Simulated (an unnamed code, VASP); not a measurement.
# Two plane-wave programs on Si2Mo

```xyz
12
Lattice="-3.1901 -3.1901 0.0000 3.1901 -3.1901 0.0000 0.0000 0.0000 7.8214" Properties=species:S:1:pos:R:3 pbc="T T T"
Si    1.5950   -1.5950    6.5313
Si    0.0000    0.0000    2.6206
Si   -1.5950   -1.5950    6.5313
Si    0.0000   -3.1901    2.6206
Si    1.5950   -1.5950    1.2901
Si    0.0000    0.0000    5.2008
Si   -1.5950   -1.5950    1.2901
Si    0.0000   -3.1901    5.2008
Mo    0.0000   -3.1901    0.0000
Mo   -1.5950   -1.5950    3.9107
Mo   -3.1901   -3.1901    0.0000
Mo   -1.5950   -4.7851    3.9107
```

Alike in both runs: functional PBEsol; k mesh 8 × 8 × 4; occupations gaussian, width 0.1 eV; no spin polarisation.

The unnamed code relaxed the structure, and its values are those at the end. VASP's run is a single point on that final structure, the one shown.

|  | VASP | unnamed code |
| --- | --- | --- |
| version | VASP 6.6.1 | unnamed code |
| potentials or method | VASP PAW PBE potentials, release 64 (Si, Mo_sv) | scalar-relativistic, plane waves, PAW |
| plane-wave cutoff (eV) | 500 | 420 |
| valence electrons in the cell | 88 | 88 |

|  | VASP | unnamed code | unnamed code less VASP |
| --- | --- | --- | --- |
| gap on the k mesh at the Fermi level (eV) | none | none | - |
| pressure (GPa) | 0.4 | 0.0 | -0.39 |

VASP's potentials were made for PBE, not for PBEsol. A gap of «none» marks a metal or a gap that the smearing closes.

How long it took:

|  | unnamed code | VASP |
| --- | --- | --- |
| wall time | 34 s | not given |
| run on | 2 threads | 1 core |
| processor | Arm Neoverse V1 | virtual AMD Turin |
| launch command | `dft run input.yaml --threads 2 --pin off --max-ram 5120MiB --backend cpu --events-out ev --progress --plain --runs-dir out` | `mpirun -np 1 vasp_std > vasp.out` |

Each run was timed once on a host shared with other jobs, which can slow it. The unnamed code's time covers its whole relaxation, of 2 steps. The unnamed code was a development build.
